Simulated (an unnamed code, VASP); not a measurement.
## ZnCu2SnSe4 in VASP and in the unnamed code

Contents of INCAR:

```
SYSTEM = ZnCu2SnSe4
PREC = Accurate ; ENCUT = 520
EDIFF = 1E-6 ; ISMEAR = -1
SIGMA = 0.02 ; LREAL = .False.
LASPH = .True. ; NELM = 100
ALGO = Normal ; ISIF = 2
LWAVE = .False. ; LCHARG = .False.
GGA = PE ; NBANDS = 46
```

KPOINTS

```
Automatic mesh
0
Gamma
  6 6 6
  0 0 0
```

Contents of POSCAR:

```
ZnCu2SnSe4
1.0
   -2.8233588680      2.8233588680      5.6434326749
    2.8233588680     -2.8233588680      5.6434326749
    2.8233588680      2.8233588680     -5.6434326749
Cu Zn Sn Se
2 1 1 4
Direct
    0.0000000000      0.0000000000      0.0000000000
    0.7500000000      0.2500000000      0.5000000000
    0.2500000000      0.7500000000      0.5000000000
    0.5000000000      0.5000000000      0.0000000000
    0.1009140144      0.6294170945      0.9907029608
    0.3705829055      0.3612858664      0.4714969199
    0.6387141336      0.1102110536      0.0092970392
    0.8897889464      0.8990859856      0.5285030801
```

Input for the unnamed code:

```yaml
crystal:
  lattice:
    - [-2.823358868, 2.823358868, 5.6434326749]
    - [2.823358868, -2.823358868, 5.6434326749]
    - [2.823358868, 2.823358868, -5.6434326749]
  atoms:
    - { symbol: Cu, position: [0.0, 0.0, 0.0] }
    - { symbol: Cu, position: [0.75, 0.25, 0.5] }
    - { symbol: Zn, position: [0.25, 0.75, 0.5] }
    - { symbol: Sn, position: [0.5, 0.5, 0.0] }
    - { symbol: Se, position: [0.1009140144, 0.6294170945, 0.9907029608] }
    - { symbol: Se, position: [0.3705829055, 0.3612858664, 0.4714969199] }
    - { symbol: Se, position: [0.6387141336, 0.1102110536, 0.0092970392] }
    - { symbol: Se, position: [0.8897889464, 0.8990859856, 0.5285030801] }
kpoints:
  mp_grid: { grid: [6, 6, 6] }
hamiltonian:
  xc: pbe
scf:
  occupations: { method: fermi_dirac, width: 0.02 }
  n_extra_bands: 6
output:
  forces: true
  stress: true
  eigenvalues: true
```

Alike in both runs: task single point; functional PBE; k mesh 6 × 6 × 6; occupations fermi-dirac, width 0.02 eV; no spin polarisation.

|  | VASP | unnamed code |
| --- | --- | --- |
| version | VASP 6.6.1 | unnamed code |
| potentials or method | VASP PAW PBE potentials, release 64 (Cu, Zn, Sn_d, Se) | plane waves, PAW |
| plane-wave cutoff (eV) | 520 | 420 |
| valence electrons in the cell | 72 | 128 |

```csv
,VASP,unnamed code,unnamed code less VASP
pressure (GPa),4.3,4.1,-0.19
rms of the force components (eV/Å),0.036,0.043,+0.0071
```

Atom by atom the forces differ by 0.007 eV/Å (rms over components). The functional is the same, so the differences come from potentials, cutoffs and numerics. VASP's potentials hold 72 valence electrons a cell and the unnamed code's 128, so a difference there can come from the potentials and not from the codes.

Run times:

|  | VASP | unnamed code |
| --- | --- | --- |
| wall time | not given | 29 s |
| run on | 1 core | 2 threads |
| processor | virtual AMD Turin | Arm Neoverse V1 |
| launch command | `mpirun -np 1 vasp_std > vasp.out` | `dft run input.yaml --threads 2 --pin off --max-ram 3686MiB --backend cpu --events-out ev --progress --plain --runs-dir out` |

Each run was timed once on a shared host, so it is rough. A time includes anything else that the run computed. The unnamed code was a development build. These times show the scale of the cost.
